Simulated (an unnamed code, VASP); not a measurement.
# Os: VASP beside the unnamed code

INCAR

```
PREC = Accurate ; ENCUT = 500
EDIFF = 1E-6 ; ISMEAR = -1
SIGMA = 0.1 ; LREAL = False
LASPH = True ; NELM = 120
ALGO = Normal ; ISIF = 2
LWAVE = False ; LCHARG = False
GGA = CA ; NBANDS = 23
GGA_COMPAT = False
```

Contents of KPOINTS:

```
Automatic mesh
0
Gamma
  13 13 8
```

The input POSCAR:

```
Os
1.0
    2.7175247593      0.0000000000      0.0000000000
   -1.3587623796      2.3534454770      0.0000000000
    0.0000000000      0.0000000000      4.2844606214
Os
2
Direct
    0.3333333333      0.6666666667      0.2500000000
    0.6666666667      0.3333333333      0.7500000000
```

Input for the unnamed code:

```yaml
crystal:
  lattice:
    - [2.7175247593, 0.0, 0.0]
    - [-1.3587623796, 2.353445477, 0.0]
    - [0.0, 0.0, 4.2844606214]
  atoms:
    - { symbol: Os, position: [0.3333333333, 0.6666666667, 0.25] }
    - { symbol: Os, position: [0.6666666667, 0.3333333333, 0.75] }
hamiltonian:
  xc: lda
  pseudopotentials:
    kind: paw
    paw:
      Os: "pseudopotentials/Os.paw"
basis:
  ecutwfc: 500
  fft_grid_basis: typed
kpoints:
  mp_grid: { grid: [13, 13, 8], shift: [0, 0, 0] }
magnetization:
  spin_polarized: false
scf:
  occupations: { method: fermi_dirac, width: 0.1 }
  lower_state_search: "off"
output:
  stress: true
```

Alike in both runs: task single point; functional LDA; k mesh 13 × 13 × 8; occupations fermi-dirac, width 0.1 eV; no spin polarisation.

|  | VASP | unnamed code |
| --- | --- | --- |
| version | VASP 6.6.1 | unnamed code |
| potentials or method | VASP PAW LDA potentials, release 64 (Os_sv_GW), cutoff 500 eV | plane waves (500 eV) with PAW, scalar-relativistic |
| valence electrons in the cell | 32 | 32 |

```tsv
	VASP	unnamed code	unnamed code less VASP
pressure (GPa)	-0.6	0.1	+0.70
traceless stress, the component that is largest in VASP (GPa)	-0.34	-0.50	-0.160
```

LDA's correlation is that of Perdew and Zunger in VASP and of Perdew and Wang (1992) in the unnamed code.

Neither program's run includes spin-orbit coupling.

Cost of the runs:

- unnamed code: 1.4 s of wall time on 2 threads of an Arm Neoverse V2, started by `dft run input.yaml --threads 2 --pin off --max-ram 5120MiB --backend cpu --events-out ev --progress --plain --runs-dir out`.

Each time is that of a single run on a shared host, so it is rough. A time includes anything else that the run computed. The unnamed code was a development build. These times show the scale of the cost.
